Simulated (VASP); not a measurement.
# PtS2 in VASP: single point with LDA

Aim: the single point of PtS2 with LDA.

All numbers are computed with VASP 6.6.1; they aren't measurements. Logs are shortened: lines on timing, memory, paths and dates and some standing lists are left out, and cuts for length are marked.

## 1. The cell of the first run

The cell holds a sheet with vacuum, 6 atoms: a = 3.543 Å, b = 3.543 Å, c = 25.500 Å, α = 90.00°, β = 90.00°, γ = 120.00°.

## 2. Single point, LDA

INCAR

```
SYSTEM = PtS2
  ALGO = Normal
  DIPOL = 0.5 0.5 0.500
  EDIFF = 1E-6
  ENCUT = 520
  GGA = CA
  IDIPOL = 3
  ISIF = 2
  ISMEAR = 0
  LASPH = .True.
  LCHARG = .False.
  LDIPOL = .True.
  LREAL = .False.
  LWAVE = .False.
  NBANDS = 31
  NELM = 80
  PREC = Accurate
  SIGMA = 0.01
```

KPOINTS

```
k-points
0
Gamma
  12 12 1
  0 0 0
```

POSCAR

```
PtS2
1.0
    3.5430000000      0.0000000000      0.0000000000
   -1.7715000000      3.0683280056      0.0000000000
    0.0000000000      0.0000000000     25.5000000000
S Pt
4 2
Direct
    0.6666666667      0.3333333333      0.3529411765
    0.3333333333      0.6666666667      0.4494117647
    0.6666666667      0.3333333333      0.5505882353
    0.3333333333      0.6666666667      0.6470588235
    0.0000000000      0.0000000000      0.4011764706
    0.0000000000      0.0000000000      0.5988235294
```

Potentials or basis: VASP PAW LDA potentials, release 64 (S, Pt).

Command:

```
$ cat potpaw_LDA.64/S/POTCAR potpaw_LDA.64/Pt/POTCAR > POTCAR
$ mpirun -np 1 vasp_std > vasp.out
```

OUTCAR:

```text
SYSTEM = PtS2
   EDIFF = 1E-6
   ENCUT = 520
   GGA = CA
   ISIF = 2
   ISMEAR = 0
   LASPH = .True.
   LREAL = .False.
   NELM = 80
   PREC = Accurate

 ion  position               nearest neighbor table
   1  0.667  0.333  0.353-   5 2.39   5 2.39   5 2.39
   2  0.333  0.667  0.449-   5 2.39   5 2.39   5 2.39
   3  0.667  0.333  0.551-   6 2.39   6 2.39   6 2.39
   4  0.333  0.667  0.647-   6 2.39   6 2.39   6 2.39
   5  0.000  0.000  0.401-   1 2.39   2 2.39   1 2.39   2 2.39   1 2.39   2 2.39
   6  0.000  0.000  0.599-   4 2.39   3 2.39   4 2.39   3 2.39   4 2.39   3 2.39

  LATTYP: Found a hexagonal cell.
 ALAT       =     3.5430000000
 C/A-ratio  =     7.1972904318

  Lattice vectors:

 A1 = (   3.5430000000,   0.0000000000,   0.0000000000)
 A2 = (  -1.7715000000,   3.0683280056,   0.0000000000)
 A3 = (   0.0000000000,   0.0000000000,  25.5000000000)

Analysis of symmetry for initial positions (statically):
=====================================================================
 Subroutine PRICEL returns:
 Original cell was already a primitive cell.

 Routine SETGRP: Setting up the symmetry group for a
 hexagonal supercell.

 Subroutine GETGRP returns: Found 12 space group operations
 (whereof 12 operations were pure point group operations)
 out of a pool of 24 trial point group operations.

The static configuration has the point symmetry D_3d.

Analysis of symmetry for dynamics (positions and initial velocities):
=====================================================================
 Subroutine PRICEL returns:
 Original cell was already a primitive cell.

 Routine SETGRP: Setting up the symmetry group for a
 hexagonal supercell.

 Subroutine GETGRP returns: Found 12 space group operations
 (whereof 12 operations were pure point group operations)
 out of a pool of 24 trial point group operations.

The dynamic configuration has the point symmetry D_3d.

 Subroutine INISYM returns: Found 12 space group operations
 (whereof 12 operations are pure point group operations),
 and found     1 'primitive' translations

----------------------------------------------------------------------------------------

                                     Primitive cell

  volume of cell :     277.2127

  direct lattice vectors                    reciprocal lattice vectors
     3.543000000  0.000000000  0.000000000     0.282246684  0.162955199  0.000000000
    -1.771500000  3.068328006  0.000000000     0.000000000  0.325910398  0.000000000
     0.000000000  0.000000000 25.500000000     0.000000000  0.000000000  0.039215686

  length of vectors
     3.543000000  3.543000000 25.500000000     0.325910398  0.325910398  0.039215686

  position of ions in fractional coordinates (direct lattice)
     0.666666667  0.333333333  0.352941177
     0.333333333  0.666666667  0.449411765
     0.666666667  0.333333333  0.550588235
     0.333333333  0.666666667  0.647058823
     0.000000000  0.000000000  0.401176471
     0.000000000  0.000000000  0.598823529

  ion indices of the primitive-cell ions
   primitive index   ion index
                 1           1
                 2           2
                 3           3
                 4           4
                 5           5
                 6           6

----------------------------------------------------------------------------------------

 KPOINTS: k-points

Automatic generation of k-mesh.
 Grid dimensions read from file:
 generate k-points for:   12   12    1

 Generating k-lattice:

  Cartesian coordinates                     Fractional coordinates (reciprocal lattice)
     0.023520557  0.013579600  0.000000000     0.083333333  0.000000000  0.000000000
     0.000000000  0.027159200  0.000000000     0.000000000  0.083333333  0.000000000
     0.000000000  0.000000000  0.039215686     0.000000000  0.000000000  1.000000000

  Length of vectors
     0.027159200  0.027159200  0.039215686

  Shift w.r.t. Gamma in fractional coordinates (k-lattice)
     0.000000000  0.000000000  0.000000000

 Subroutine IBZKPT returns following result:
 ===========================================

 Found     19 irreducible k-points:

 Following reciprocal coordinates:
            Coordinates               Weight
  0.000000  0.000000  0.000000      1.000000
  0.083333 -0.000000  0.000000      6.000000
  0.166667  0.000000  0.000000      6.000000
  0.250000  0.000000  0.000000      6.000000
  0.333333  0.000000  0.000000      6.000000
  0.416667 -0.000000  0.000000      6.000000
[... 11 lines left out ...]
  0.333333  0.250000  0.000000     12.000000
  0.333333  0.333333  0.000000      2.000000
   k-points           NKPTS =     19   k-points in BZ     NKDIM =     19   number of bands    NBANDS=     31
   number of dos      NEDOS =    301   number of ions     NIONS =      6
   total plane-waves  NPLWV = 150528
   dimension x,y,z NGX =    28 NGY =   28 NGZ =  192
   dimension x,y,z NGXF=    56 NGYF=   56 NGZF=  384
   ions per type =               4   2
   NGX,Y,Z   is equivalent  to a cutoff of  13.14, 13.14, 12.52 a.u.
   NGXF,Y,Z  is equivalent  to a cutoff of  26.28, 26.28, 25.03 a.u.
 SYSTEM =  PtS2
   PREC   = accura    normal or accurate (medium, high low for compatibility)
   ISTART =      0    job   : 0-new  1-cont  2-samecut
   ICHARG =      2    charge: 1-file 2-atom 10-const
   ISPIN  =      1    spin polarized calculation?
   LNONCOLLINEAR =      F non collinear calculations
   LSORBIT =      F    spin-orbit coupling
   LASPH  =      T    aspherical Exc in radial PAW
   ENCUT  =  520.0 eV  38.22 Ry    6.18 a.u.   6.59  6.59 47.41*2*pi/ulx,y,z
   NELM   =     80;   NELMIN=  2; NELMDL= -5     # of ELM steps
   EDIFF  = 0.1E-05   stopping-criterion for ELM
   LREAL  =      F    real-space projection
   EDIFFG = 0.1E-04   stopping-criterion for IOM
   NSW    =      0    number of steps for IOM
   IBRION =     -1    ionic relax: 0-MD 1-quasi-New 2-CG
   NFREE  =      0    steps in history (QN), initial steepest desc. (CG)
   ISIF   =      2    stress and relaxation
   ISYM   =      2    0-nonsym 1-usesym 2-fastsym
   POTIM  = 0.5000    time-step for ionic-motion
   TEBEG  =    0.0;   TEEND  =   0.0 temperature during run
   PSTRESS=    0.0 pullay stress
   NELECT =      44.0000    total number of electrons
   NUPDOWN=      -1.0000    fix difference up-down
   EMIN   =  10.00;   EMAX   =-10.00  energy-range for DOS
   EFERMI =   0.00;   METHOD = LEGACY
   ISMEAR =     0;   SIGMA  =   0.01  broadening in eV -4-tet -1-fermi 0-gaus
   EFERMI_NEDOS =   21; number of points for ismear=-14 and -15
   IALGO  =     38    algorithm
   IMIX   =      4    mixing-type and parameters
     AMIX     =   0.40;   BMIX     =  1.00
     AMIX_MAG =   1.60;   BMIX_MAG =  1.00
  volume/ion in A,a.u.               =      46.20       311.79
  Fermi-wavevector in a.u.,A,eV,Ry     =   0.886383  1.675021 10.689752  0.785675
  Thomas-Fermi vector in A             =   2.007542
   LORBIT       =      0    0 simple, 1 ext, 2 COOP (PROOUT), +10 PAW based schemes
   GGA     = CA    functional components
   LHFCALC =     F    Hartree Fock is set to
   AEXX    =    0.0000 exact exchange contribution
   IVDW    =     0    specifies the selected vdW correction
   LEPSILON=     F    determine dielectric tensor
   LRPA    =     F    only Hartree local field effects (RPA)
 non-spin polarized calculation
 Gauss-broadening in eV      SIGMA  =   0.01
  energy-cutoff  :      520.00
  volume of cell :      277.21
 maximum number of plane-waves:      7561
 NGX is ok and might be reduce to    28

 number of electron      43.9999999 magnetization

 dipolmoment           0.000000      0.000000     -0.000000 electrons x Angstroem

 Free energy of the ion-electron system (eV)
  ---------------------------------------------------
  ext. energy  EPLUGINS =         0.00000000
  ---------------------------------------------------
  free energy    TOTEN  =       -36.13028194 eV

  energy without entropy =      -36.13028194  energy(sigma->0) =      -36.13028194

 E-fermi :  -0.9207     XC(G=0):  -4.8104

 val. band max:       -0.9837945253   @ k =   0.0833   0.0833   0.0000
 cond. band min:      -0.1317453290   @ k =   0.2500   0.0000   0.0000
 fundamental gap:      0.8520491963
 Fermi energy:        -0.9207153768

 k-point     1 :       0.0000    0.0000    0.0000
  band No.  band energies     occupation
      1     -15.9255      2.00000
      2     -15.6943      2.00000
      3     -13.7345      2.00000
      4     -13.2825      2.00000
      5      -7.4453      2.00000
      6      -7.3888      2.00000
[... 23 lines left out ...]
     30       4.3886      0.00000
     31       4.8591      0.00000

 k-point     2 :       0.0833   -0.0000    0.0000
  band No.  band energies     occupation
      1     -15.8364      2.00000
      2     -15.6055      2.00000
      3     -13.7422      2.00000
      4     -13.3143      2.00000
      5      -7.5022      2.00000
      6      -7.3656      2.00000
[... 23 lines left out ...]
     30       4.8063      0.00000
     31       5.0056      0.00000

 k-point     3 :       0.1667    0.0000    0.0000
  band No.  band energies     occupation
      1     -15.5794      2.00000
      2     -15.3504      2.00000
      3     -13.7643      2.00000
      4     -13.4008      2.00000
      5      -7.5385      2.00000
      6      -7.2789      2.00000
[... 533 lines left out ...]
     30       7.0102      0.00000
     31       7.1052      0.00000

 k-point    19 :       0.3333    0.3333    0.0000
  band No.  band energies     occupation
      1     -13.8705      2.00000
      2     -13.8705      2.00000
      3     -13.7706      2.00000
      4     -13.7706      2.00000
      5      -7.3223      2.00000
      6      -7.1085      2.00000
[... 23 lines left out ...]
     30       7.0674      0.00000
     31       7.1145      0.00000

------------------------ aborting loop because EDIFF is reached ----------------------------------------

 vacuum level on the upper side and lower side of the slab       (xc-potential included)        -0.316        -0.316

  FORCE on cell =-STRESS in cart. coord.  units (eV):
  Direction    XX          YY          ZZ          XY          YZ          ZX
  --------------------------------------------------------------------------------------
  -------------------------------------------------------------------------------------
  Total       -2.4792849     -2.4792849     -2.4900643      0.0000000      0.0000000     -0.0000000
  in kB      -14.3292647    -14.3292647    -14.3915652      0.0000000      0.0000000     -0.0000000
  external PRESSURE =     -14.3500316 kB  Pullay stress =       0.0000000 kB

 VOLUME and BASIS-vectors are now :
 -----------------------------------------------------------------------------
  energy-cutoff  :      520.00
  volume of cell :      277.21
      direct lattice vectors                 reciprocal lattice vectors
     3.543000000  0.000000000  0.000000000     0.282246684  0.162955199  0.000000000
    -1.771500000  3.068328006  0.000000000     0.000000000  0.325910398  0.000000000
     0.000000000  0.000000000 25.500000000     0.000000000  0.000000000  0.039215686

 POSITION                                       TOTAL-FORCE (eV/Angst)
 -----------------------------------------------------------------------------------
      1.77150      1.02278      9.00000        -0.000000      0.000000      0.377966
     -0.00000      2.04555     11.46000         0.000000      0.000000     -0.423157
      1.77150      1.02278     14.04000         0.000000     -0.000000      0.423157
     -0.00000      2.04555     16.50000        -0.000000     -0.000000     -0.377966
      0.00000      0.00000     10.23000         0.000000     -0.000000      0.177678
      0.00000      0.00000     15.27000         0.000000      0.000000     -0.177678
 -----------------------------------------------------------------------------------
    total drift:                               -0.000000     -0.000000      0.000000

  FREE ENERGIE OF THE ION-ELECTRON SYSTEM (eV)
  ---------------------------------------------------
  free  energy   TOTEN  =       -36.1302819438 eV

  energy  without entropy=      -36.1302819438  energy(sigma->0) =      -36.13028194

 vacuum level on the upper side and lower side of the slab         4.597         4.597
```

Wall time 4.3 min (1 thread of Intel Xeon Platinum 8259CL at 2.50GHz (Skylake/Cascade Lake), shared host); peak memory 0.37 GiB.

Results:

- Free energy: -36.1303 eV
- Largest force: 0.423 eV/Å
- Band gap on the k mesh: 0.85 eV (least direct gap 1.33 eV)

Forces on the atoms (eV/Å):
```
S    0.000  0.000  0.378
S    0.000  0.000 -0.423
S    0.000  0.000  0.423
S    0.000  0.000 -0.378
Pt   0.000  0.000  0.178
Pt   0.000  0.000 -0.178
```

Caveat: spin-orbit coupling is left out, which moves the levels of the heavy elements.
